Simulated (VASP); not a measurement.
# CsI (Pm-3m) in VASP: elastic constants with PBE

Aim: the elastic constants of CsI with PBE.

All numbers are computed with VASP 6.6.1; they aren't measurements. Logs are shortened: lines on timing, memory, paths and dates and some standing lists are left out, and cuts for length are marked.

## (1) The cell of the first run

Symmetry: Pm-3m, No. 221, cubic system. The conventional cell has a = 4.666 Å, b = 4.666 Å, c = 4.666 Å, α = 90.00°, β = 90.00°, γ = 90.00°. Cs (site symmetry m-3m) has 8 I at 4.04 Å and 6 Cs at 4.67 Å within 5.3 Å. I (site symmetry m-3m) has 8 Cs at 4.04 Å and 6 I at 4.67 Å within 5.3 Å.

## (2) Elastic constants, PBE

Input file INCAR:

```
PREC = Accurate ; ENCUT = 600
EDIFF = 1E-8 ; ISMEAR = 0
SIGMA = 0.01 ; LREAL = False
LASPH = True ; NELM = 100
ALGO = Normal ; ISIF = 3
LWAVE = False ; LCHARG = True
GGA = PE ; NBANDS = 15
IBRION = 6 ; NFREE = 2
POTIM = 0.015 ; NSW = 1
```

Input file KPOINTS:

```
regular mesh
0
Gamma
  6 6 6
```

Input file POSCAR:

```
CsI
1.0
    4.6660143501      0.0000000000      0.0000000000
    0.0000000000      4.6660143501      0.0000000000
    0.0000000000      0.0000000000      4.6660143501
Cs I
1 1
Direct
    0.0000000000      0.0000000000      0.0000000000
    0.5000000000      0.5000000000      0.5000000000
```

Potentials or basis: VASP PAW PBE potentials, release 64 (Cs_sv, I).

The run is started by

```
> cat potpaw_PBE.64/Cs_sv/POTCAR potpaw_PBE.64/I/POTCAR > POTCAR
> mpirun -np 1 vasp_std > vasp.out
```

OUTCAR:

```text
PREC = Accurate
   ENCUT = 600
   EDIFF = 1E-8
   ISMEAR = 0
   LREAL = False
   LASPH = True
   NELM = 100
   ISIF = 3
   GGA = PE
   IBRION = 6
   NFREE = 2
   POTIM = 0.015
   NSW = 1

 ion  position               nearest neighbor table
   1  0.000  0.000  0.000-
   2  0.500  0.500  0.500-

  LATTYP: Found a simple cubic cell.
 ALAT       =     4.6660143501

  Lattice vectors:

 A1 = (   4.6660143501,   0.0000000000,   0.0000000000)
 A2 = (   0.0000000000,   4.6660143501,   0.0000000000)
 A3 = (   0.0000000000,   0.0000000000,   4.6660143501)

Analysis of symmetry for initial positions (statically):
=====================================================================
 Subroutine PRICEL returns:
 Original cell was already a primitive cell.

 Routine SETGRP: Setting up the symmetry group for a
 simple cubic supercell.

 Subroutine GETGRP returns: Found 48 space group operations
 (whereof 48 operations were pure point group operations)
 out of a pool of 48 trial point group operations.

The static configuration has the point symmetry O_h .

Analysis of symmetry for dynamics (positions and initial velocities):
=====================================================================
 Subroutine PRICEL returns:
 Original cell was already a primitive cell.

 Routine SETGRP: Setting up the symmetry group for a
 simple cubic supercell.

 Subroutine GETGRP returns: Found 48 space group operations
 (whereof 48 operations were pure point group operations)
 out of a pool of 48 trial point group operations.

The dynamic configuration has the point symmetry O_h .

 Subroutine INISYM returns: Found 48 space group operations
 (whereof 48 operations are pure point group operations),
 and found     1 'primitive' translations

----------------------------------------------------------------------------------------

                                     Primitive cell

  volume of cell :     101.5870

  direct lattice vectors                    reciprocal lattice vectors
     4.666014350  0.000000000  0.000000000     0.214315672  0.000000000  0.000000000
     0.000000000  4.666014350  0.000000000     0.000000000  0.214315672  0.000000000
     0.000000000  0.000000000  4.666014350     0.000000000  0.000000000  0.214315672

  length of vectors
     4.666014350  4.666014350  4.666014350     0.214315672  0.214315672  0.214315672

  position of ions in fractional coordinates (direct lattice)
     0.000000000  0.000000000  0.000000000
     0.500000000  0.500000000  0.500000000

  ion indices of the primitive-cell ions
   primitive index   ion index
                 1           1
                 2           2

----------------------------------------------------------------------------------------

 KPOINTS: regular mesh

Automatic generation of k-mesh.
 Grid dimensions read from file:
 generate k-points for:    6    6    6

 Generating k-lattice:

  Cartesian coordinates                     Fractional coordinates (reciprocal lattice)
     0.035719279  0.000000000  0.000000000     0.166666667  0.000000000  0.000000000
     0.000000000  0.035719279  0.000000000     0.000000000  0.166666667  0.000000000
     0.000000000  0.000000000  0.035719279     0.000000000  0.000000000  0.166666667

  Length of vectors
     0.035719279  0.035719279  0.035719279

  Shift w.r.t. Gamma in fractional coordinates (k-lattice)
     0.000000000  0.000000000  0.000000000

 Subroutine IBZKPT returns following result:
 ===========================================

 Found     20 irreducible k-points:

 Following reciprocal coordinates:
            Coordinates               Weight
  0.000000  0.000000  0.000000      1.000000
  0.166667  0.000000  0.000000      6.000000
  0.333333  0.000000  0.000000      6.000000
  0.500000  0.000000  0.000000      3.000000
  0.166667  0.166667  0.000000     12.000000
  0.333333  0.166667  0.000000     24.000000
[... 12 lines left out ...]
  0.500000  0.500000  0.333333      6.000000
  0.500000  0.500000  0.500000      1.000000
[... 39 lines left out ...]
  volume/ion in A,a.u.               =      50.79       342.77
  Fermi-wavevector in a.u.,A,eV,Ry     =   0.884101  1.670709 10.634794  0.781635
  Thomas-Fermi vector in A             =   2.004956
   LORBIT       =      0    0 simple, 1 ext, 2 COOP (PROOUT), +10 PAW based schemes
   GGA     = PE    functional components
   LHFCALC =     F    Hartree Fock is set to
   AEXX    =    0.0000 exact exchange contribution
   IVDW    =     0    specifies the selected vdW correction
   LEPSILON=     F    determine dielectric tensor
   LRPA    =     F    only Hartree local field effects (RPA)
 finite differences with symmetry
 non-spin polarized calculation
 Gauss-broadening in eV      SIGMA  =   0.01
  energy-cutoff  :      600.00
  volume of cell :      101.59
 maximum number of plane-waves:      3448
 NGX is ok and might be reduce to    40

--------------------------------------- Ionic step        1  -------------------------------------------

 number of electron      15.9999998 magnetization

 Free energy of the ion-electron system (eV)
  ---------------------------------------------------
  ext. energy  EPLUGINS =         0.00000000
  ---------------------------------------------------
  free energy    TOTEN  =        -5.44281138 eV

  energy without entropy =       -5.44281138  energy(sigma->0) =       -5.44281138

------------------------ aborting loop because EDIFF is reached ----------------------------------------

  FORCE on cell =-STRESS in cart. coord.  units (eV):
  Direction    XX          YY          ZZ          XY          YZ          ZX
  --------------------------------------------------------------------------------------
  -------------------------------------------------------------------------------------
  Total        0.0193716      0.0193716      0.0193716      0.0000000     -0.0000000      0.0000000
  in kB        0.3055189      0.3055189      0.3055189      0.0000000     -0.0000000      0.0000000
  external PRESSURE =       0.3055189 kB  Pullay stress =       0.0000000 kB
[... 89 lines left out ...]
  FREE ENERGIE OF THE ION-ELECTRON SYSTEM (eV)
  ---------------------------------------------------
  free  energy   TOTEN  =        -5.4409726012 eV

  energy  without entropy=       -5.4409726012  energy(sigma->0) =       -5.44097260

[... ionic steps 4 to 14 ...]

--------------------------------------- Ionic step       15  -------------------------------------------

 number of electron      15.9999998 magnetization

------------------------ aborting loop because EDIFF is reached ----------------------------------------
[... 67 lines left out ...]
--------------------------------------- Ionic step       17  -------------------------------------------

 number of electron      15.9999998 magnetization

 Free energy of the ion-electron system (eV)
  ---------------------------------------------------
  ext. energy  EPLUGINS =         0.00000000
  ---------------------------------------------------
  free energy    TOTEN  =        -5.44275207 eV

  energy without entropy =       -5.44275207  energy(sigma->0) =       -5.44275207

 E-fermi :   0.5184     XC(G=0):  -7.4957

 val. band max:        0.4449913849   @ k =   0.0000   0.5000   0.5000
 cond. band min:       4.1211706149   @ k =   0.0000   0.0000   0.0000
 fundamental gap:      3.6761792299
 Fermi energy:         0.5183890087

 k-point     1 :       0.0000    0.0000    0.0000
  band No.  band energies     occupation
      1     -20.0336      2.00000
      2     -10.1176      2.00000
      3      -6.7416      2.00000
      4      -6.7416      2.00000
      5      -6.7416      2.00000
      6       0.3486      2.00000
      7       0.3487      2.00000
      8       0.3487      2.00000
      9       4.1212      0.00000
     10       4.7137      0.00000
     11       4.7141      0.00000
     12       8.0639      0.00000
     13       8.0642      0.00000
     14       8.0642      0.00000
[... 401 lines left out ...]
      2     -10.1085      2.00000
      3      -6.8174      2.00000
      4      -6.7393      2.00000
      5      -6.7186      2.00000
      6      -0.1675      2.00000
      7       0.1125      2.00000
      8       0.3131      2.00000
      9       5.0380      0.00000
     10       5.1802      0.00000
     11       5.5534      0.00000
     12       7.5340      0.00000
     13       7.8330      0.00000
     14       8.5562      0.00000
     15       9.6196      0.00000

 [... further k-points ...]

------------------------ aborting loop because EDIFF is reached ----------------------------------------

  FORCE on cell =-STRESS in cart. coord.  units (eV):
  Direction    XX          YY          ZZ          XY          YZ          ZX
  --------------------------------------------------------------------------------------
  -------------------------------------------------------------------------------------
  Total        0.0189576      0.0190319      0.0190319      0.0000000      0.0000000      0.0000000
  in kB        0.2989888      0.3001619      0.3001619      0.0000000      0.0000000      0.0000000
  external PRESSURE =       0.2997709 kB  Pullay stress =       0.0000000 kB
[... 17 lines left out ...]
  FREE ENERGIE OF THE ION-ELECTRON SYSTEM (eV)
  ---------------------------------------------------
  free  energy   TOTEN  =        -5.4427520706 eV

  energy  without entropy=       -5.4427520706  energy(sigma->0) =       -5.44275207

 INTERNAL STRAIN TENSORS FROM STRAINED CELLS
 ============================================

 INTERNAL STRAIN TENSOR FOR ION    1 for displacements in x,y,z  (eV/Angst):
          X           Y           Z          XY          YZ          ZX
  --------------------------------------------------------------------------------
  x     0.00000     0.00000     0.00000     0.00000     0.00000     0.00000
  y     0.00000     0.00000     0.00000     0.00000     0.00000     0.00000
  z     0.00000     0.00000     0.00000     0.00000     0.00000     0.00000

 INTERNAL STRAIN TENSORS FROM DISPLACED ATOMS
 ============================================

 INTERNAL STRAIN TENSOR FOR ION    1 for displacements in x,y,z  (eV/Angst):
          X           Y           Z          XY          YZ          ZX
  --------------------------------------------------------------------------------
  x     0.00000     0.00000     0.00000     0.00000     0.00000     0.00000
  y     0.00000     0.00000     0.00000     0.00000     0.00000     0.00000
  z     0.00000     0.00000     0.00000     0.00000     0.00000     0.00000

 INTERNAL STRAIN TENSOR FOR ION    2 for displacements in x,y,z  (eV/Angst):
          X           Y           Z          XY          YZ          ZX
  --------------------------------------------------------------------------------
  x     0.00000     0.00000     0.00000     0.00000     0.00000     0.00000
  y     0.00000     0.00000     0.00000     0.00000     0.00000     0.00000
  z     0.00000     0.00000     0.00000     0.00000     0.00000     0.00000

 Eigenvectors and eigenvalues of the dynamical matrix
 ----------------------------------------------------

   1 f  =    1.405824 THz     8.833053 2PiTHz   46.893244 cm-1     5.814019 meV
             X         Y         Z           dx          dy          dz
      0.000000  0.000000  0.000000     0.000000   -0.697403   -0.000000
      2.333007  2.333007  2.333007    -0.000000    0.716680    0.000000
[... 21 lines left out ...]
   6 f/i=    0.002939 THz     0.018468 2PiTHz    0.098044 cm-1     0.012156 meV
             X         Y         Z           dx          dy          dz
      0.000000  0.000000  0.000000    -0.327251   -0.594555   -0.230305
      2.333007  2.333007  2.333007    -0.318449   -0.578563   -0.224111

--------------------------------------------------------------------------------------------------------

 ELASTIC MODULI CONTR FROM IONIC RELAXATION (kBar)
 Direction    XX          YY          ZZ          XY          YZ          ZX
 --------------------------------------------------------------------------------
 XX           0.0000      0.0000      0.0000      0.0000      0.0000      0.0000
 YY           0.0000      0.0000      0.0000      0.0000      0.0000      0.0000
 ZZ           0.0000      0.0000      0.0000      0.0000      0.0000      0.0000
 XY           0.0000      0.0000      0.0000      0.0000      0.0000      0.0000
 YZ           0.0000      0.0000      0.0000      0.0000      0.0000      0.0000
 ZX           0.0000      0.0000      0.0000      0.0000      0.0000      0.0000
 --------------------------------------------------------------------------------

 TOTAL ELASTIC MODULI (kBar)
 Direction    XX          YY          ZZ          XY          YZ          ZX
 --------------------------------------------------------------------------------
 XX         213.5974     43.4560     43.4560      0.0000      0.0000     -0.0000
 YY          43.4560    213.5974     43.4560      0.0000      0.0000      0.0000
 ZZ          43.4560     43.4560    213.5974      0.0000      0.0000      0.0000
 XY           0.0000      0.0000      0.0000     41.6615      0.0000      0.0000
 YZ           0.0000      0.0000      0.0000      0.0000     41.6615      0.0000
 ZX          -0.0000      0.0000      0.0000      0.0000      0.0000     41.6615
 --------------------------------------------------------------------------------
```

It took 13 min on 1 thread of Intel Xeon 6975P-C (Granite Rapids), shared host; peak memory 0.42 GiB.

What came out:

```yaml
Elastic_constants_C11_C12_C44: 21, 4, 4 GPa
Voigt_bulk_modulus: 10 GPa
Highest_phonon_frequency_at_Γ_LO-TO_splitting_left_out: 47 cm⁻¹
```

Phonon frequencies in cm⁻¹ (negative: imaginary):
| q point | frequencies |
| --- | --- |
| (0.000, 0.000, 0.000) | 0 0 0 47 47 47 |

Elastic tensor in Voigt notation (GPa, in the Cartesian axes of the cell as first typed):
```
21  4  4  0  0  0
 4 21  4  0  0  0
 4  4 21  0  0  0
 0  0  0  4  0  0
 0  0  0  0  4  0
 0  0  0  0  0  4
```

Clamped-ion elastic tensor (GPa):
```
21  4  4  0  0  0
 4 21  4  0  0  0
 4  4 21  0  0  0
 0  0  0  4  0  0
 0  0  0  0  4  0
 0  0  0  0  0  4
```

Caveat: spin-orbit coupling is left out, which moves the levels of the heavy elements.
